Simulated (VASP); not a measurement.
Wanted: the native input for a VASP 6.6.1 run.

| Item | Value |
| --- | --- |
| Task | single point |
| Functional | PBE |
| Potentials or basis | VASP PAW PBE potentials, release 64 (K_sv, Mo_sv) |
| Cutoff | 520 eV |
| k mesh | 18 × 18 × 6 |
| Occupations | gaussian, width 0.1 eV |
| Spin | no spin polarisation |
| Dipole correction | no |
| Further INCAR settings | ALGO = Fast; EDIFF = 1e-07; NBANDS = 26 |

The structure of KMo2 lies in POSCAR:

```
KMo2
1.0
    3.2189659800      0.0000000000      0.0000000000
   -1.6094829900      2.7877063126      0.0000000000
    0.0000000000      0.0000000000      7.9935933342
K Mo
1 2
Direct
    0.0000000000      0.0000000000      0.0000000000
    0.3333333333      0.6666666667      0.4002385005
    0.6666666667      0.3333333333      0.5997614995
```

The cell was generated, and may not be a known phase.

One way to write it, as run:

INCAR

```
PREC = Accurate
ENCUT = 520
EDIFF = 1E-7
ISMEAR = 0
SIGMA = 0.1
LREAL = False
LASPH = True
NELM = 80
ALGO = Fast
ISIF = 2
LWAVE = False
LCHARG = False
GGA = PE
NBANDS = 26
```

KPOINTS

```
Automatic mesh
0
Gamma
  18 18 6
```

Potentials or basis: VASP PAW PBE potentials, release 64 (K_sv, Mo_sv).

Command:

```sh
$ cat potpaw_PBE.64/K_sv/POTCAR potpaw_PBE.64/Mo_sv/POTCAR > POTCAR
$ mpirun -np 1 vasp_std > vasp.out
```

It gave:

The pressure is 0.3 GPa and the largest force is 0.097 eV/Å. The band gap on the k mesh is zero (an odd number of electrons rules out a gap without spin polarisation).

Run time: 4.2 min on 1 thread of Intel(R) Xeon(R) Platinum 8488C (Sapphire Rapids) (shared host), peak memory 0.43 GiB.
